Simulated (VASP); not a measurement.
# Cl in VASP: relaxation of cell and atoms with PBEsol

Aim: the relaxation of cell and atoms of Cl with PBEsol.

Program: VASP 6.6.1. These are calculated values, not measurements. Logs are shortened: lines on timing, memory, paths and dates and some standing lists are left out, and cuts for length are marked.

## Step 1: The cell of the first run

The typed cell holds 2 atoms: a = 3.937 Å, b = 3.937 Å, c = 3.937 Å, α = 59.99°, β = 59.99°, γ = 59.99°.

## Step 2: Relaxation of cell and atoms, PBEsol

The input, INCAR:

```
SYSTEM = Cl
ALGO = Normal ; EDIFF = 1E-7
EDIFFG = -0.01 ; ENCUT = 500
GGA = PS ; GGA_COMPAT = .FALSE.
IBRION = 2 ; ISIF = 3
ISMEAR = 0 ; LASPH = .TRUE.
LCHARG = .FALSE. ; LREAL = .FALSE.
LWAVE = .FALSE. ; NELM = 120
NELMIN = 4 ; NSW = 100
PREC = Accurate ; SIGMA = 0.1
```

The input, KPOINTS:

```
k-points
0
G
  18 18 18
  0 0 0
```

The input, POSCAR:

```
Cl
1.0
    1.9684352584      1.1364766263      3.2149859485
   -1.9684352584      1.1364766263      3.2149859485
    0.0000000000     -2.2729532526      3.2149859485
Cl
2
Direct
    0.2500048356      0.2500048356      0.2500048356
    0.7499951644      0.7499951644      0.7499951644
```

Potentials or basis: VASP PAW PBE potentials, release 64 (Cl).

Run with:

```sh
$ cat potpaw_PBE.64/Cl/POTCAR > POTCAR
$ mpirun -np 1 vasp_std > vasp.out
```

OUTCAR:

```text
SYSTEM = Cl
   EDIFF = 1E-7
   EDIFFG = -0.01
   ENCUT = 500
   GGA = PS
   IBRION = 2
   ISIF = 3
   ISMEAR = 0
   LASPH = .TRUE.
   LREAL = .FALSE.
   NELM = 120
   NELMIN = 4
   NSW = 100
   PREC = Accurate

 ion  position               nearest neighbor table
   1  0.250  0.250  0.250-
   2  0.750  0.750  0.750-

  LATTYP: Found a trigonal (rhomboedric) cell.
 ALAT       =     3.9373152195
 COS(alpha) =     0.5001129393

  Lattice vectors:

 A1 = (   1.9684352584,   1.1364766263,   3.2149859485)
 A2 = (  -1.9684352584,   1.1364766263,   3.2149859485)
 A3 = (   0.0000000000,  -2.2729532526,   3.2149859485)

Analysis of symmetry for initial positions (statically):
=====================================================================
 Subroutine PRICEL returns:
 Original cell was already a primitive cell.

 Routine SETGRP: Setting up the symmetry group for a
 trigonal (rhombohedral) supercell.

 Subroutine GETGRP returns: Found 12 space group operations
 (whereof 12 operations were pure point group operations)
 out of a pool of 12 trial point group operations.

The static configuration has the point symmetry D_3d.

Analysis of symmetry for dynamics (positions and initial velocities):
=====================================================================
 Subroutine PRICEL returns:
 Original cell was already a primitive cell.

 Routine SETGRP: Setting up the symmetry group for a
 trigonal (rhombohedral) supercell.

 Subroutine GETGRP returns: Found 12 space group operations
 (whereof 12 operations were pure point group operations)
 out of a pool of 12 trial point group operations.

The dynamic configuration has the point symmetry D_3d.

 Subroutine INISYM returns: Found 12 space group operations
 (whereof 12 operations are pure point group operations),
 and found     1 'primitive' translations

----------------------------------------------------------------------------------------

                                     Primitive cell

  volume of cell :      43.1531

  direct lattice vectors                    reciprocal lattice vectors
     1.968435258  1.136476626  3.214985948     0.254008862  0.146652085  0.103681117
    -1.968435258  1.136476626  3.214985948    -0.254008862  0.146652085  0.103681117
     0.000000000 -2.272953253  3.214985948     0.000000000 -0.293304170  0.103681117

  length of vectors
     3.937315219  3.937315219  3.937315219     0.311090196  0.311090196  0.311090196

  position of ions in fractional coordinates (direct lattice)
     0.250004836  0.250004836  0.250004836
     0.749995164  0.749995164  0.749995164

  ion indices of the primitive-cell ions
   primitive index   ion index
                 1           1
                 2           2

----------------------------------------------------------------------------------------

 KPOINTS: k-points

Automatic generation of k-mesh.
 Grid dimensions read from file:
 generate k-points for:   18   18   18

 Generating k-lattice:

  Cartesian coordinates                     Fractional coordinates (reciprocal lattice)
     0.014111603  0.008147338  0.005760062     0.055555556  0.000000000 -0.000000000
    -0.014111603  0.008147338  0.005760062     0.000000000  0.055555556 -0.000000000
     0.000000000 -0.016294676  0.005760062    -0.000000000 -0.000000000  0.055555556

  Length of vectors
     0.017282789  0.017282789  0.017282789

  Shift w.r.t. Gamma in fractional coordinates (k-lattice)
     0.000000000  0.000000000  0.000000000

 Subroutine IBZKPT returns following result:
 ===========================================

 Found    580 irreducible k-points:

 Following reciprocal coordinates:
            Coordinates               Weight
  0.000000  0.000000  0.000000      1.000000
  0.055556  0.000000  0.000000      6.000000
  0.111111  0.000000  0.000000      6.000000
  0.166667 -0.000000  0.000000      6.000000
  0.222222 -0.000000  0.000000      6.000000
  0.277778 -0.000000  0.000000      6.000000
[... 16 lines left out ...]
 -0.277778  0.055556 -0.000000     12.000000
 -0.222222  0.055556 -0.000000     12.000000
 [... further k-points ...]
   k-points           NKPTS =    580   k-points in BZ     NKDIM =    580   number of bands    NBANDS=     11
   number of dos      NEDOS =    301   number of ions     NIONS =      2
   total plane-waves  NPLWV =  27000
   dimension x,y,z NGX =    30 NGY =   30 NGZ =   30
   dimension x,y,z NGXF=    60 NGYF=   60 NGZF=   60
   ions per type =               2
   NGX,Y,Z   is equivalent  to a cutoff of  12.67, 12.67, 12.67 a.u.
   NGXF,Y,Z  is equivalent  to a cutoff of  25.33, 25.33, 25.33 a.u.
 SYSTEM =  Cl
   PREC   = accura    normal or accurate (medium, high low for compatibility)
   ISTART =      0    job   : 0-new  1-cont  2-samecut
   ICHARG =      2    charge: 1-file 2-atom 10-const
   ISPIN  =      1    spin polarized calculation?
   LNONCOLLINEAR =      F non collinear calculations
   LSORBIT =      F    spin-orbit coupling
   LASPH  =      T    aspherical Exc in radial PAW
   ENCUT  =  500.0 eV  36.75 Ry    6.06 a.u.   7.18  7.18  7.18*2*pi/ulx,y,z
   NELM   =    120;   NELMIN=  4; NELMDL= -5     # of ELM steps
   EDIFF  = 0.1E-06   stopping-criterion for ELM
   LREAL  =      F    real-space projection
   EDIFFG = -.1E-01   stopping-criterion for IOM
   NSW    =    100    number of steps for IOM
   IBRION =      2    ionic relax: 0-MD 1-quasi-New 2-CG
   NFREE  =      1    steps in history (QN), initial steepest desc. (CG)
   ISIF   =      3    stress and relaxation
   ISYM   =      2    0-nonsym 1-usesym 2-fastsym
   POTIM  = 0.5000    time-step for ionic-motion
   TEBEG  =    0.0;   TEEND  =   0.0 temperature during run
   PSTRESS=    0.0 pullay stress
   NELECT =      14.0000    total number of electrons
   NUPDOWN=      -1.0000    fix difference up-down
   EMIN   =  10.00;   EMAX   =-10.00  energy-range for DOS
   EFERMI =   0.00;   METHOD = LEGACY
   ISMEAR =     0;   SIGMA  =   0.10  broadening in eV -4-tet -1-fermi 0-gaus
   EFERMI_NEDOS =   21; number of points for ismear=-14 and -15
   IALGO  =     38    algorithm
   IMIX   =      4    mixing-type and parameters
     AMIX     =   0.40;   BMIX     =  1.00
     AMIX_MAG =   1.60;   BMIX_MAG =  1.00
  volume/ion in A,a.u.               =      21.58       145.61
  Fermi-wavevector in a.u.,A,eV,Ry     =   1.124899  2.125751 17.216781  1.265398
  Thomas-Fermi vector in A             =   2.261573
   LORBIT       =      0    0 simple, 1 ext, 2 COOP (PROOUT), +10 PAW based schemes
   GGA     = PS    functional components
   LHFCALC =     F    Hartree Fock is set to
   AEXX    =    0.0000 exact exchange contribution
   IVDW    =     0    specifies the selected vdW correction
   LEPSILON=     F    determine dielectric tensor
   LRPA    =     F    only Hartree local field effects (RPA)
 conjugate gradient relaxation of ions
 non-spin polarized calculation
 Gauss-broadening in eV      SIGMA  =   0.10
  energy-cutoff  :      500.00
  volume of cell :       43.15
 maximum number of plane-waves:      1113
 NGX is ok and might be reduce to    30

 number of electron      14.0000000 magnetization

 Free energy of the ion-electron system (eV)
  ---------------------------------------------------
  ext. energy  EPLUGINS =         0.00000000
  ---------------------------------------------------
  free energy    TOTEN  =        -2.84995571 eV

  energy without entropy =       -2.83782188  energy(sigma->0) =       -2.84388879

 E-fermi :   2.3169     XC(G=0):  -9.5303

 val. band max:        2.3131003776   @ k =   0.2222   0.2222   0.0556
 cond. band min:       2.3192802069   @ k =  -0.1667  -0.1667   0.0556
 fundamental gap:      0.0061798293
 Fermi energy:         2.3169260355

 k-point     1 :       0.0000    0.0000    0.0000
  band No.  band energies     occupation
      1     -14.0324      2.00000
      2     -10.2911      2.00000
      3      -1.0433      2.00000
      4      -1.0421      2.00000
      5      -1.0421      2.00000
      6       2.1575      1.97585
      7       2.1575      1.97585
      8       2.1581      1.97534
      9      10.4462      0.00000
     10      10.8065      0.00000
     11      10.8083      0.00000

 k-point     2 :       0.0556    0.0000    0.0000
  band No.  band energies     occupation
      1     -14.0082      2.00000
      2     -10.3248      2.00000
      3      -1.0344      2.00000
      4      -1.0326      2.00000
      5      -1.0316      2.00000
      6       2.0921      1.99852
      7       2.1058      1.99717
      8       2.1063      1.99711
      9      10.5581      0.00000
     10      10.7816      0.00000
     11      10.8697      0.00000

 k-point     3 :       0.1111    0.0000    0.0000
  band No.  band energies     occupation
      1     -13.9360      2.00000
      2     -10.4244      2.00000
      3      -1.0105      2.00000
      4      -1.0005      2.00000
      5      -0.9995      2.00000
      6       1.9090      2.00000
      7       1.9583      2.00000
      8       1.9587      2.00000
      9      10.7292      0.00000
     10      10.8757      0.00000
     11      11.0582      0.00000

 k-point     4 :       0.1667   -0.0000    0.0000
  band No.  band energies     occupation
      1     -13.8171      2.00000
      2     -10.5849      2.00000
      3      -0.9698      2.00000
      4      -0.9454      2.00000
      5      -0.9445      2.00000
      6       1.6392      2.00000
      7       1.7343      2.00000
      8       1.7346      2.00000
      9      10.7072      0.00000
     10      11.3504      0.00000
     11      11.3680      0.00000

 k-point     5 :       0.2222   -0.0000    0.0000
  band No.  band energies     occupation
      1     -13.6537      2.00000
      2     -10.7991      2.00000
      3      -0.9104      2.00000
      4      -0.8652      2.00000
      5      -0.8643      2.00000
      6       1.3188      2.00000
      7       1.4582      2.00000
      8       1.4584      2.00000
      9      10.7634      0.00000
     10      11.7959      0.00000
     11      11.7983      0.00000
[... 211 lines left out ...]
 k-point    21 :      -0.3889    0.0556   -0.0000
  band No.  band energies     occupation
      1     -12.8233      2.00000
      2     -11.7742      2.00000
      3      -1.0383      2.00000
      4      -0.1603      2.00000
      5      -0.0776      2.00000
      6      -0.0589      2.00000
      7       0.1009      2.00000
      8       1.0692      2.00000
      9      11.6166      0.00000
     10      12.9076      0.00000
     11      13.6871      0.00000

 k-point    22 :      -0.3333    0.0556    0.0000
  band No.  band energies     occupation
      1     -13.1039      2.00000
      2     -11.4597      2.00000
      3      -1.1472      2.00000
      4      -0.3517      2.00000
      5      -0.2844      2.00000
      6       0.2477      2.00000
      7       0.4073      2.00000
      8       1.3501      2.00000
      9      11.2123      0.00000
     10      12.8961      0.00000
     11      12.9626      0.00000

 k-point    23 :      -0.2778    0.0556   -0.0000
  band No.  band energies     occupation
      1     -13.3550      2.00000
      2     -11.1642      2.00000
      3      -1.2128      2.00000
      4      -0.5172      2.00000
      5      -0.4658      2.00000
      6       0.5843      2.00000
      7       0.7337      2.00000
      8       1.6224      2.00000
      9      10.9003      0.00000
     10      12.3290      0.00000
     11      12.5715      0.00000

 k-point    24 :      -0.2222    0.0556   -0.0000
  band No.  band energies     occupation
      1     -13.5711      2.00000
      2     -10.8985      2.00000
      3      -1.2387      2.00000
      4      -0.6593      2.00000
      5      -0.6228      2.00000
      6       0.9391      2.00000
      7       1.0684      2.00000
      8       1.8675      2.00000
      9      10.6983      0.00000
     10      11.8000      0.00000
     11      12.0666      0.00000

 [... further k-points ...]

------------------------ aborting loop because EDIFF is reached ----------------------------------------

  FORCE on cell =-STRESS in cart. coord.  units (eV):
  Direction    XX          YY          ZZ          XY          YZ          ZX
  --------------------------------------------------------------------------------------
  -------------------------------------------------------------------------------------
  Total       -0.0155335     -0.0155335     -0.0159541      0.0000000     -0.0000000      0.0000000
  in kB       -0.5767253     -0.5767253     -0.5923402      0.0000000     -0.0000000      0.0000000
  external PRESSURE =      -0.5819302 kB  Pullay stress =       0.0000000 kB

 VOLUME and BASIS-vectors are now :
 -----------------------------------------------------------------------------
  energy-cutoff  :      500.00
  volume of cell :       43.15
      direct lattice vectors                 reciprocal lattice vectors
     1.968435258  1.136476626  3.214985948     0.254008862  0.146652085  0.103681117
    -1.968435258  1.136476626  3.214985948    -0.254008862  0.146652085  0.103681117
     0.000000000 -2.272953253  3.214985948     0.000000000 -0.293304170  0.103681117

 POSITION                                       TOTAL-FORCE (eV/Angst)
 -----------------------------------------------------------------------------------
      0.00000      0.00000      2.41129         0.000000      0.000000     -0.000409
      0.00000      0.00000      7.23367         0.000000     -0.000000      0.000409
 -----------------------------------------------------------------------------------
    total drift:                                0.000000      0.000000     -0.000000

  FREE ENERGIE OF THE ION-ELECTRON SYSTEM (eV)
  ---------------------------------------------------
  free  energy   TOTEN  =        -2.8499557065 eV

  energy  without entropy=       -2.8378218816  energy(sigma->0) =       -2.84388879

 reached required accuracy - stopping structural energy minimisation
```

Run time: 4.7 min. Hardware: 1 thread of Oxide Virtual Turin-like, shared host; peak memory 0.29 GiB.

Results:

| Quantity | Value |
| --- | --- |
| Free energy | -2.8500 eV |
| Pressure after relaxing | -0.1 GPa |
| Band gap on the k mesh | zero (bands 7 and 8 overlap by 3.12 eV) |

Final structure:
```
Cl
1.0
     1.96844    1.13648    3.21499
    -1.96844    1.13648    3.21499
     0.00000   -2.27295    3.21499
Cl
2
Direct
  0.25000 0.25000 0.25000
  0.75000 0.75000 0.75000
```

Levels at points of the mesh, in eV from the Fermi level:
| k point | band 4 | band 5 | band 6 | band 7 | band 8 | band 9 | band 10 | band 11 |
| --- | --- | --- | --- | --- | --- | --- | --- | --- |
| (0.00, 0.00, 0.00) | -3.36 | -3.36 | -0.16 | -0.16 | -0.16 | 8.13 | 8.49 | 8.49 |
| (0.50, 0.00, 0.00) | -2.52 | -2.33 | -2.33 | -2.33 | -2.33 | 10.12 | 10.12 | 13.01 |
| (0.50, 0.50, 0.00) | -4.45 | -4.45 | 0.55 | 0.55 | 1.17 | 5.84 | 11.54 | 11.80 |
| (0.50, 0.50, 0.50) | -2.52 | -2.33 | -2.33 | -2.33 | -2.33 | 10.12 | 10.12 | 13.01 |

Caveat: the relaxation stopped at its first step, so nothing moved; the PAW data sets were made with another functional, which shifts forces and pressure a little.
